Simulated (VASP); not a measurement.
Runs of VASP 6.6.1 on Sr. The structure is that of space group Fm-3m (No. 225), or close to it. The cells are those of the table. 

```csv
cell,gap on the mesh (eV),pressure (GPa)
"a = 4.324, b = 4.324, c = 4.303 Å, angles 60.2, 60.2, 59.7°, 1 atom",none,-1.6
"a = 4.281, b = 4.281, c = 4.303 Å, angles 59.8, 59.8, 60.3°, 1 atom",none,(b)
"a = 4.260, b = 4.260, c = 4.216 Å, angles 60.3, 60.3, 59.3°, 1 atom",none,-1.2
"a = 4.346, b = 4.346, c = 4.389 Å, angles 59.7, 59.7, 60.7°, 1 atom",none,-1.9
"a = 4.260, b = 4.260, c = 4.303 Å, angles 59.7, 59.7, 60.7°, 1 atom",none,(a)
```

Alike in all rows: task single point; level LDA; potentials or basis VASP PAW LDA potentials, release 64 (Sr_sv); no spin polarisation; k mesh 10 × 10 × 10; cutoff (eV) 520; smearing fermi-dirac 0.08 eV.

Task: Estimate the missing entries.

Result: (a) -1.4; (b) -1.5.

A k mesh can miss the band edges, and the runs leave out spin-orbit coupling on Sr.

A gap of «none» marks levels without a gap at the run's occupations.

Run times: 5 timed runs behind this (LDA single point) took 15 to 32 s of wall time each (median 27 s), on one MPI rank of various Intel Xeon processors. Launch command: `mpirun -np 1 vasp_std > vasp.out`. The hosts were shared, so the times are rough.
